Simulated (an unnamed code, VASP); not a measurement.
InGaAs2 in VASP and in the unnamed code

```xyz
4
Lattice="4.1533 0.0000 0.0000 0.0000 4.1533 0.0000 0.0000 0.0000 5.9223" Properties=species:S:1:pos:R:3 pbc="T T T"
In    0.0000    0.0000    2.9612
Ga    2.0766    2.0766    0.0000
As    2.0766    0.0000    4.5595
As    0.0000    2.0766    1.3628
```

Alike in both runs: task single point; functional r2SCAN; k mesh 8 × 8 × 6; occupations gaussian, width 0.01 eV; no spin polarisation.

|  | VASP | unnamed code |
| --- | --- | --- |
| version | VASP 6.6.1 | unnamed code |
| potentials or method | VASP PAW PBE potentials, release 64 (In_d, Ga_d, As), cutoff 520 eV | scalar-relativistic, plane waves, PAW |
| valence electrons in the cell | 36 | 56 |

|  | VASP | unnamed code | unnamed code less VASP |
| --- | --- | --- | --- |
| gap on the k mesh at the Fermi level (eV) | 0.28 | 0.30 | +0.010 |
| least direct gap on the mesh (eV) | 0.28 | 0.30 | +0.010 |
| pressure (GPa) | 0.0 | 0.0 | -0.05 |

VASP's potentials were made for PBE, not for r2SCAN. With one functional, cell and mesh, what is left measures potentials, basis and numerics. VASP's potentials hold 36 valence electrons a cell and the unnamed code's 56, so a difference there can come from the potentials and not from the codes.

How long it took:

- unnamed code: 36 s of wall time on 1 thread of an Intel Xeon Platinum 8375C (Ice Lake), started by `dft run input.yaml --threads 1 --pin off --max-ram 2560MiB --backend cpu --events-out ev --progress --plain --runs-dir out`.

Each time is that of a single run on a shared host, so it is rough. A run may also have computed things that aren't shown. The unnamed code was a development build.
